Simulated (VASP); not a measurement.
**HfO2: single point with PBE**

Crystal: HfO2.

```
Hf O
1.0
     5.28594    0.00000    0.00000
     0.00000    5.06756    0.00000
     0.00000    0.00000    5.09429
Hf O
4 8
Direct
  0.03297 0.26698 0.24135
  0.46703 0.26698 0.74135
  0.53297 0.73302 0.24135
  0.96703 0.73302 0.74135
  0.36695 0.06996 0.38027
  0.13305 0.06996 0.88027
  0.73268 0.46075 0.49138
  0.76732 0.46075 0.99138
  0.26732 0.53925 0.99138
  0.23268 0.53925 0.49138
  0.86695 0.93004 0.38027
  0.63305 0.93004 0.88027
```

* Program: VASP 6.6.1
* Task: single point
* Functional: PBE
* Potentials or basis: VASP PAW PBE potentials, release 64 (Hf_pv, O)
* Cutoff: 520 eV
* k mesh: 4 × 4 × 4
* Occupations: gaussian, width 0.1 eV
* Spin: no spin polarisation
* Dipole correction: no
* Further INCAR settings: ALGO = Normal; EDIFF = 1e-07; NBANDS = 56

```
Pressure               : -2.9 GPa
Largest force          : 0.082 eV/Å
Band gap on the k mesh : 4.34 eV (least direct gap 4.54 eV)
```

Forces in eV/Å, atoms in the order of the input:
```
Hf   0.050 -0.021 -0.043
Hf  -0.050 -0.021 -0.043
Hf   0.050  0.021 -0.043
Hf  -0.050  0.021 -0.043
O   -0.013 -0.004  0.036
O    0.013 -0.004  0.036
O   -0.052  0.063  0.007
O    0.052  0.063  0.007
O    0.052 -0.063  0.007
O   -0.052 -0.063  0.007
O   -0.013  0.004  0.036
O    0.013  0.004  0.036
```

Stress tensor (GPa, compression positive):
```
-2.96  0.00  0.00
 0.00 -3.13  0.00
 0.00  0.00 -2.70
```

Levels at points of the mesh, in eV from the valence-band top:
```csv
k point,band 41,band 42,band 43,band 44,band 45,band 46,band 47,band 48
"(0.00, 0.00, 0.00)",-0.71,-0.22,-0.11,0.00,4.80,5.03,5.14,5.52
"(0.50, 0.00, 0.00)",-0.70,-0.70,-0.40,-0.40,5.04,5.04,5.43,5.43
"(0.00, 0.50, 0.00)",-0.81,-0.42,-0.17,-0.14,4.40,4.74,4.82,5.40
"(0.50, 0.50, 0.00)",-0.65,-0.65,-0.48,-0.48,4.57,4.57,4.99,4.99
"(0.00, 0.00, 0.50)",-0.37,-0.37,-0.27,-0.27,4.51,4.51,5.14,5.14
"(0.50, 0.00, 0.50)",-0.69,-0.69,-0.69,-0.69,5.04,5.04,5.04,5.04
"(0.00, 0.50, 0.50)",-1.00,-1.00,-0.36,-0.36,4.43,4.43,4.79,4.79
"(0.50, 0.50, 0.50)",-0.84,-0.84,-0.84,-0.84,4.56,4.56,4.56,4.56
```

It took 100 s on 1 thread of Intel(R) Xeon(R) 6975P-C (Granite Rapids), with other jobs on the host, peak memory 0.32 GiB.

Caveat: spin-orbit coupling is left out, which moves the levels of the heavy elements. A k mesh can miss the band edges.
